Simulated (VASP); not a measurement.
## ZrB2: single point with PBE

ZrB2:

```xyz
3
Lattice="3.1999 0.0000 0.0000 -1.5999 2.7712 0.0000 0.0000 0.0000 3.5832" Properties=species:S:1:pos:R:3 pbc="T T T"
Zr    0.0000    0.0000    1.7916
B     0.0000    1.8475    0.0000
B     1.5999    0.9237    0.0000
```

- Program: VASP 6.6.1
- Task: single point
- Functional: PBE
- Potentials or basis: VASP PAW PBE potentials, release 64 (Zr_sv, B)
- Cutoff: 500 eV
- k mesh: 12 × 12 × 10
- Occupations: gaussian, width 0.1 eV
- Spin: no spin polarisation
- Dipole correction: no
- Further INCAR settings: ALGO = Normal; EDIFF = 1e-06; NBANDS = 16

```
Pressure               : -6.5 GPa
Band gap on the k mesh : zero (bands 9 and 10 overlap by 1.05 eV)
```

Levels at points of the mesh, in eV from the Fermi level:
| k point | band 5 | band 6 | band 7 | band 8 | band 9 | band 10 | band 11 | band 12 | band 13 | band 14 |
| --- | --- | --- | --- | --- | --- | --- | --- | --- | --- | --- |
| (0.00, 0.00, 0.00) | -12.67 | -2.63 | -2.63 | -2.62 | -2.49 | 3.16 | 3.16 | 3.88 | 3.88 | 4.61 |
| (0.50, 0.00, 0.00) | -8.91 | -8.58 | -3.90 | -3.10 | -2.68 | 2.06 | 2.11 | 4.65 | 4.67 | 6.20 |
| (0.00, 0.00, 0.50) | -10.78 | -6.97 | -1.03 | -1.03 | 0.27 | 0.27 | 0.66 | 0.66 | 1.59 | 4.91 |
| (0.50, 0.00, 0.50) | -9.86 | -7.06 | -4.57 | -4.11 | -2.16 | 3.43 | 3.84 | 4.99 | 5.79 | 6.09 |

Run time: 58 s on 1 thread of Intel(R) Xeon(R) Processor (Emerald Rapids) (shared host), peak memory 0.18 GiB.

Caveat: the cell stands under tension.
